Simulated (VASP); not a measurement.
# ZnCd2Se2S (R3m) in VASP: a series of runs, part 2 of 2

VASP 6.6.1. The steps go on from the part before.

## (4) Single point, PBE

The input, INCAR:

```
SYSTEM = ZnCd2Se2S
PREC = Accurate
ENCUT = 520
EDIFF = 1E-6
ISMEAR = 0
SIGMA = 0.02
LREAL = .FALSE.
LASPH = .TRUE.
NELM = 60
ALGO = Normal
ISIF = 2
LWAVE = .FALSE.
LCHARG = .FALSE.
GGA = PE
NBANDS = 36
```

The input, KPOINTS:

```
regular mesh
0
G
  6 6 6
  0 0 0
```

The input, POSCAR:

```
ZnCd2Se2S
1.0
    2.1004301642      1.2126839207     10.3644683000
   -2.1004301642      1.2126839207     10.3644683000
    0.0000000000     -2.4253678414     10.3644683000
Zn Cd Se S
1 2 2 1
Direct
    0.2644520000      0.2644520000      0.2644520000
    0.8181040000      0.8181040000      0.8181040000
    0.0417500000      0.0417500000      0.0417500000
    0.1846060000      0.1846060000      0.1846060000
    0.9554940000      0.9554940000      0.9554940000
    0.7359120000      0.7359120000      0.7359120000
```

Potentials or basis: VASP PAW PBE potentials, release 64 (Zn, Cd, Se, S).

The run is started by

```
> cat potpaw_PBE.64/Zn/POTCAR potpaw_PBE.64/Cd/POTCAR potpaw_PBE.64/Se/POTCAR potpaw_PBE.64/S/POTCAR > POTCAR
> mpirun -np 1 vasp_std > vasp.out
```

OUTCAR:

```text
SYSTEM = ZnCd2Se2S
   PREC = Accurate
   ENCUT = 520
   EDIFF = 1E-6
   ISMEAR = 0
   LREAL = .FALSE.
   LASPH = .TRUE.
   NELM = 60
   ISIF = 2
   GGA = PE

 ion  position               nearest neighbor table
   1  0.264  0.264  0.264-   4 2.48   5 2.54   5 2.54   5 2.54
   2  0.818  0.818  0.818-   6 2.56   4 2.64   4 2.64   4 2.64
   3  0.042  0.042  0.042-   6 2.57   6 2.57   6 2.57   5 2.68
   4  0.185  0.185  0.185-   1 2.48   2 2.64   2 2.64   2 2.64
   5  0.955  0.955  0.955-   1 2.54   1 2.54   1 2.54   3 2.68
   6  0.736  0.736  0.736-   2 2.56   3 2.57   3 2.57   3 2.57

  LATTYP: Found a trigonal (rhomboedric) cell.
 ALAT       =    10.6444639277
 COS(alpha) =     0.9221248494

  Lattice vectors:

 A1 = (   2.1004301642,   1.2126839207,  10.3644683000)
 A2 = (  -2.1004301642,   1.2126839207,  10.3644683000)
 A3 = (   0.0000000000,  -2.4253678414,  10.3644683000)

Analysis of symmetry for initial positions (statically):
=====================================================================
 Subroutine PRICEL returns:
 Original cell was already a primitive cell.

 Routine SETGRP: Setting up the symmetry group for a
 trigonal (rhombohedral) supercell.

 Subroutine GETGRP returns: Found  6 space group operations
 (whereof  6 operations were pure point group operations)
 out of a pool of 12 trial point group operations.

The static configuration has the point symmetry C_3v.

Analysis of symmetry for dynamics (positions and initial velocities):
=====================================================================
 Subroutine PRICEL returns:
 Original cell was already a primitive cell.

 Routine SETGRP: Setting up the symmetry group for a
 trigonal (rhombohedral) supercell.

 Subroutine GETGRP returns: Found  6 space group operations
 (whereof  6 operations were pure point group operations)
 out of a pool of 12 trial point group operations.

The dynamic configuration has the point symmetry C_3v.

 Subroutine INISYM returns: Found  6 space group operations
 (whereof  6 operations are pure point group operations),
 and found     1 'primitive' translations

----------------------------------------------------------------------------------------

                                     Primitive cell

  volume of cell :     158.3996

  direct lattice vectors                    reciprocal lattice vectors
     2.100430164  1.212683921 10.364468300     0.238046477  0.137436197  0.032161161
    -2.100430164  1.212683921 10.364468300    -0.238046477  0.137436197  0.032161161
     0.000000000 -2.425367841 10.364468300     0.000000000 -0.274872395  0.032161161

  length of vectors
    10.644463928 10.644463928 10.644463928     0.276747491  0.276747491  0.276747491

  position of ions in fractional coordinates (direct lattice)
     0.264452000  0.264452000  0.264452000
     0.818104000  0.818104000  0.818104000
     0.041750000  0.041750000  0.041750000
     0.184606000  0.184606000  0.184606000
     0.955494000  0.955494000  0.955494000
     0.735912000  0.735912000  0.735912000

  ion indices of the primitive-cell ions
   primitive index   ion index
                 1           1
                 2           2
                 3           3
                 4           4
                 5           5
                 6           6
[... 30 lines left out ...]
  0.166667  0.000000  0.000000      6.000000
  0.333333  0.000000  0.000000      6.000000
  0.500000  0.000000  0.000000      3.000000
  0.166667  0.166667  0.000000      6.000000
  0.333333  0.166667  0.000000     12.000000
[... 16 lines left out ...]
  0.500000  0.500000  0.166667      6.000000
 -0.333333  0.500000  0.166667     12.000000
 [... further k-points ...]
   k-points           NKPTS =     32   k-points in BZ     NKDIM =     32   number of bands    NBANDS=     36
   number of dos      NEDOS =    301   number of ions     NIONS =      6
   total plane-waves  NPLWV = 512000
   dimension x,y,z NGX =    80 NGY =   80 NGZ =   80
   dimension x,y,z NGXF=   160 NGYF=  160 NGZF=  160
   ions per type =               1   2   2   1
   NGX,Y,Z   is equivalent  to a cutoff of  12.49, 12.49, 12.49 a.u.
   NGXF,Y,Z  is equivalent  to a cutoff of  24.99, 24.99, 24.99 a.u.
 SYSTEM =  ZnCd2Se2S
   PREC   = accura    normal or accurate (medium, high low for compatibility)
   ISTART =      0    job   : 0-new  1-cont  2-samecut
   ICHARG =      2    charge: 1-file 2-atom 10-const
   ISPIN  =      1    spin polarized calculation?
   LNONCOLLINEAR =      F non collinear calculations
   LSORBIT =      F    spin-orbit coupling
   LASPH  =      T    aspherical Exc in radial PAW
   ENCUT  =  520.0 eV  38.22 Ry    6.18 a.u.  19.79 19.79 19.79*2*pi/ulx,y,z
   NELM   =     60;   NELMIN=  2; NELMDL= -5     # of ELM steps
   EDIFF  = 0.1E-05   stopping-criterion for ELM
   LREAL  =      F    real-space projection
   EDIFFG = 0.1E-04   stopping-criterion for IOM
   NSW    =      0    number of steps for IOM
   IBRION =     -1    ionic relax: 0-MD 1-quasi-New 2-CG
   NFREE  =      0    steps in history (QN), initial steepest desc. (CG)
   ISIF   =      2    stress and relaxation
   ISYM   =      2    0-nonsym 1-usesym 2-fastsym
   POTIM  = 0.5000    time-step for ionic-motion
   TEBEG  =    0.0;   TEEND  =   0.0 temperature during run
   PSTRESS=    0.0 pullay stress
   NELECT =      54.0000    total number of electrons
   NUPDOWN=      -1.0000    fix difference up-down
   EMIN   =  10.00;   EMAX   =-10.00  energy-range for DOS
   EFERMI =   0.00;   METHOD = LEGACY
   ISMEAR =     0;   SIGMA  =   0.02  broadening in eV -4-tet -1-fermi 0-gaus
   EFERMI_NEDOS =   21; number of points for ismear=-14 and -15
   IALGO  =     38    algorithm
   IMIX   =      4    mixing-type and parameters
     AMIX     =   0.40;   BMIX     =  1.00
     AMIX_MAG =   1.60;   BMIX_MAG =  1.00
  volume/ion in A,a.u.               =      26.40       178.16
  Fermi-wavevector in a.u.,A,eV,Ry     =   1.143637  2.161160 17.795123  1.307905
  Thomas-Fermi vector in A             =   2.280331
   LORBIT       =      0    0 simple, 1 ext, 2 COOP (PROOUT), +10 PAW based schemes
   GGA     = PE    functional components
   LHFCALC =     F    Hartree Fock is set to
   AEXX    =    0.0000 exact exchange contribution
   IVDW    =     0    specifies the selected vdW correction
   LEPSILON=     F    determine dielectric tensor
   LRPA    =     F    only Hartree local field effects (RPA)
 non-spin polarized calculation
 Gauss-broadening in eV      SIGMA  =   0.02
  energy-cutoff  :      520.00
  volume of cell :      158.40
 maximum number of plane-waves:      4293
   NGX = 39   NGY = 39   NGZ = 39

 number of electron      53.9999992 magnetization

 Free energy of the ion-electron system (eV)
  ---------------------------------------------------
  ext. energy  EPLUGINS =         0.00000000
  ---------------------------------------------------
  free energy    TOTEN  =       -17.56326704 eV

  energy without entropy =      -17.56326704  energy(sigma->0) =      -17.56326704

 E-fermi :   1.1955     XC(G=0):  -8.9003

 val. band max:        1.0581328941   @ k =   0.0000   0.0000   0.0000
 cond. band min:       1.7288660999   @ k =   0.0000   0.0000   0.0000
 fundamental gap:      0.6707332058
 Fermi energy:         1.1955014921

 k-point     1 :       0.0000    0.0000    0.0000
  band No.  band energies     occupation
      1     -11.5946      2.00000
      2     -11.2123      2.00000
      3     -11.1499      2.00000
      4      -6.8691      2.00000
      5      -6.8691      2.00000
      6      -6.7636      2.00000
[... 925 lines left out ...]
     35       7.9490      0.00000
     36       8.5763      0.00000

 [... further k-points ...]

------------------------ aborting loop because EDIFF is reached ----------------------------------------

  FORCE on cell =-STRESS in cart. coord.  units (eV):
  Direction    XX          YY          ZZ          XY          YZ          ZX
  --------------------------------------------------------------------------------------
  -------------------------------------------------------------------------------------
  Total        0.2547724      0.2547724      0.2662085      0.0000000      0.0000000      0.0000000
  in kB        2.5769672      2.5769672      2.6926409      0.0000000      0.0000000      0.0000000
  external PRESSURE =       2.6155251 kB  Pullay stress =       0.0000000 kB

 VOLUME and BASIS-vectors are now :
 -----------------------------------------------------------------------------
  energy-cutoff  :      520.00
  volume of cell :      158.40
      direct lattice vectors                 reciprocal lattice vectors
     2.100430164  1.212683921 10.364468300     0.238046477  0.137436197  0.032161161
    -2.100430164  1.212683921 10.364468300    -0.238046477  0.137436197  0.032161161
     0.000000000 -2.425367841 10.364468300     0.000000000 -0.274872395  0.032161161

 POSITION                                       TOTAL-FORCE (eV/Angst)
 -----------------------------------------------------------------------------------
      0.00000      0.00000      8.22271         0.000000      0.000000      0.003164
      0.00000      0.00000     25.43764         0.000000     -0.000000     -0.002153
      0.00000      0.00000      1.29815         0.000000      0.000000     -0.004105
      0.00000      0.00000      5.74003         0.000000     -0.000000      0.017116
      0.00000      0.00000     29.70956         0.000000     -0.000000     -0.011066
      0.00000      0.00000     22.88201         0.000000      0.000000     -0.002956
 -----------------------------------------------------------------------------------
    total drift:                               -0.000000      0.000000     -0.001020

  FREE ENERGIE OF THE ION-ELECTRON SYSTEM (eV)
  ---------------------------------------------------
  free  energy   TOTEN  =       -17.5632670367 eV

  energy  without entropy=      -17.5632670367  energy(sigma->0) =      -17.56326704
```

stdout:

```text
POSCAR found type information on POSCAR ZnCdSeS
 POSCAR found :  4 types and       6 ions
 scaLAPACK will be used
 LDA part: xc-table for (Slater+PW92), standard interpolation
 POSCAR, INCAR and KPOINTS ok, starting setup
 FFT: planning ... GRIDC
 FFT: planning ... GRID_SOFT
 FFT: planning ... GRID
 WAVECAR not read
 entering main loop
```

It took 12 min on 1 thread of AMD EPYC 9R45 (Zen 5), shared host; peak memory 0.99 GiB.

What came out:

- Free energy: -17.5633 eV
- Pressure: 0.3 GPa
- Largest force: 0.017 eV/Å
- Band gap on the k mesh: 0.67 eV

Forces on the atoms (eV/Å):
```
Zn   0.000  0.000  0.003
Cd   0.000  0.000 -0.002
Cd   0.000  0.000 -0.004
Se   0.000  0.000  0.017
Se   0.000  0.000 -0.011
S    0.000  0.000 -0.003
```

Levels at points of the mesh, in eV from the valence-band top:
```tsv
k point	band 24	band 25	band 26	band 27	band 28	band 29	band 30	band 31
(0.00, 0.00, 0.00)	-0.69	-0.25	0.00	0.00	0.67	2.24	2.69	5.78
(0.50, 0.00, 0.00)	-1.83	-1.66	-1.27	-0.76	2.71	3.05	3.55	4.44
(0.50, 0.50, 0.00)	-1.73	-1.38	-1.12	-0.90	2.57	3.32	3.43	4.35
(0.50, 0.50, 0.50)	-0.55	-0.55	-0.06	-0.06	1.78	2.04	2.56	5.45
```

Caveat: semilocal functionals underestimate gaps, and a narrow one can read as zero. A k mesh can miss the band edges.

## (5) Single point, PBE

INCAR: that of step 4 with these lines changed.

```diff
@@ -5,3 +5,3 @@
 ISMEAR = 0
-SIGMA = 0.02
+SIGMA = 0.1
 LREAL = .FALSE.
@@ -14,2 +14,2 @@
 GGA = PE
-NBANDS = 36
+NBANDS = 66
```

The input, KPOINTS:

```
regular mesh
0
G
  4 2 4
  0 0 0
```

The input, POSCAR:

```
ZnCd2Se2S
1.0
   -4.2008603283      0.0000000000      0.0000000000
    0.0000000000      7.2761035242      0.0000000000
    2.1004301642     -1.2126839207    -10.3644683000
Zn Cd Se S
2 4 4 2
Direct
    0.6033220000      0.8677740000      0.2066440000
    0.1033220000      0.3677740000      0.2066440000
    0.7728440000      0.5909480000      0.5456880000
    0.2728440000      0.0909480000      0.5456880000
    0.9373750000      0.9791250000      0.8747500000
    0.4373750000      0.4791250000      0.8747500000
    0.7230910000      0.9076970000      0.4461820000
    0.2230910000      0.4076970000      0.4461820000
    0.5667590000      0.5222530000      0.1335180000
    0.0667590000      0.0222530000      0.1335180000
    0.8961320000      0.6320440000      0.7922640000
    0.3961320000      0.1320440000      0.7922640000
```

The run is started by

```
> cat potpaw_PBE.64/Zn/POTCAR potpaw_PBE.64/Cd/POTCAR potpaw_PBE.64/Se/POTCAR potpaw_PBE.64/S/POTCAR > POTCAR
> mpirun -np 1 vasp_std > vasp.out
```

It took 3.1 min on 1 thread of AMD EPYC 9R45 (Zen 5), shared host; peak memory 0.48 GiB.

The run converged. Its results:

```
Free energy            : -35.0597 eV
Pressure               : 0.3 GPa
Largest force          : 0.026 eV/Å
Band gap on the k mesh : 0.67 eV
```

Forces in eV/Å, atoms in the order of the input:
```
Zn   0.000 -0.010 -0.003
Zn   0.000 -0.010 -0.003
Cd   0.000  0.008 -0.005
Cd   0.000  0.008 -0.005
Cd   0.000 -0.007 -0.011
Cd   0.000 -0.007 -0.011
Se   0.000 -0.007  0.025
Se   0.000 -0.007  0.025
Se   0.000  0.010 -0.007
Se   0.000  0.010 -0.007
S    0.000  0.005  0.003
S    0.000  0.005  0.003
```

Stress tensor (GPa, compression positive):
```
0.43 0.00 0.00
0.00 0.22 0.00
0.00 0.00 0.20
```

Levels at points of the mesh, in eV from the valence-band top:
```tsv
k point	band 52	band 53	band 54	band 55	band 56	band 57
(0.00, 0.00, 0.00)	-0.26	0.00	0.00	0.67	2.23	2.69
(0.50, 0.00, 0.00)	-1.41	-1.15	-1.15	3.61	3.61	3.81
(0.00, 0.50, 0.00)	-0.63	-0.39	-0.39	2.43	2.43	3.47
(0.50, 0.50, 0.00)	-1.12	-0.90	-0.76	2.56	2.71	3.05
(0.00, 0.00, 0.50)	-0.55	-0.06	-0.06	1.77	2.04	2.55
(0.00, 0.50, 0.50)	-0.81	-0.50	-0.50	2.83	2.83	3.03
```

Caveat: the k points lie up to 0.43 Å⁻¹ apart; semilocal functionals underestimate gaps, and a narrow one can read as zero.

## (6) Summary

| cell | k mesh | smearing | gap on the mesh (eV) | pressure (GPa) | largest force (eV/Å) |
| --- | --- | --- | --- | --- | --- |
| a = 10.644 Å, angles 22.8°, 6 atoms, atomic positions A | 6 × 6 × 6 | gaussian 0.1 eV | 0.67 | 0.3 | 0.02 |
| a = 10.644 Å, angles 22.8°, 6 atoms, atomic positions A | 6 × 6 × 6 | gaussian 0.02 eV | 0.67 | 0.3 | 0.02 |
| a = 4.201, b = 7.276, c = 10.644 Å, angles 96.5, 101.4, 90.0°, 12 atoms, atomic positions B | 4 × 2 × 4 | gaussian 0.1 eV | 0.67 | 0.3 | 0.03 |

Alike in all rows: task single point; level PBE; potentials or basis VASP PAW PBE potentials, release 64 (Zn, Cd, Se, S); no spin polarisation; cutoff (eV) 520.

Caveats: some runs use coarse meshes; semilocal functionals underestimate gaps, and a narrow one can read as zero.

Absolute energies hang on the potentials; compare differences alone.
